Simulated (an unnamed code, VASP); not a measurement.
**One calculation of RbLa2Cl2, two programs**

```xyz
5
Lattice="4.8875 0.0000 0.0000 -2.4438 4.2327 0.0000 0.0000 0.0000 10.2205" Properties=species:S:1:pos:R:3 pbc="T T T"
Rb    0.0000    0.0000    0.0000
La    0.0000    2.8218    6.3489
La    2.4438    1.4109    3.8716
Cl    2.4438    1.4109    6.7835
Cl    0.0000    2.8218    3.4370
```

Change from the starting cell: species swapped into the EuMg2Sb2 type (P-3m1, No. 164).

Alike in both runs: functional PBE; k mesh 6 × 6 × 2; occupations gaussian, width 0.1 eV; no spin polarisation.

The unnamed code relaxed the structure, and its values are those at the end. VASP's run is a single point on that final structure, the one shown.

```csv
,VASP,unnamed code
version,VASP 6.6.1,unnamed code
potentials or method,"VASP PAW PBE potentials, release 64 (Rb_sv, La, Cl)","scalar-relativistic, plane waves, PAW"
plane-wave cutoff (eV),520,420
valence electrons in the cell,45,45
```

|  | VASP | unnamed code | unnamed code less VASP |
| --- | --- | --- | --- |
| gap on the k mesh at the Fermi level (eV) | none | none | - |
| pressure (GPa) | 0.1 | 0.1 | +0.04 |
| rms of the force components (eV/Å) | 0.004 | 0.004 | -0.0002 |

A gap of «none» marks a metal or a gap that the smearing closes.

Spin-orbit coupling is off throughout.

How long it took:

- unnamed code: 59 s of wall time on 1 thread of an Arm Neoverse V2, started by `dft run input.yaml --threads 1 --pin off --max-ram 2560MiB --backend cpu --events-out ev --progress --plain --runs-dir out`.

Each time is that of a single run on a host shared with other jobs, which can slow it. The unnamed code's time covers its whole relaxation, of 10 steps. The unnamed code was a development build.
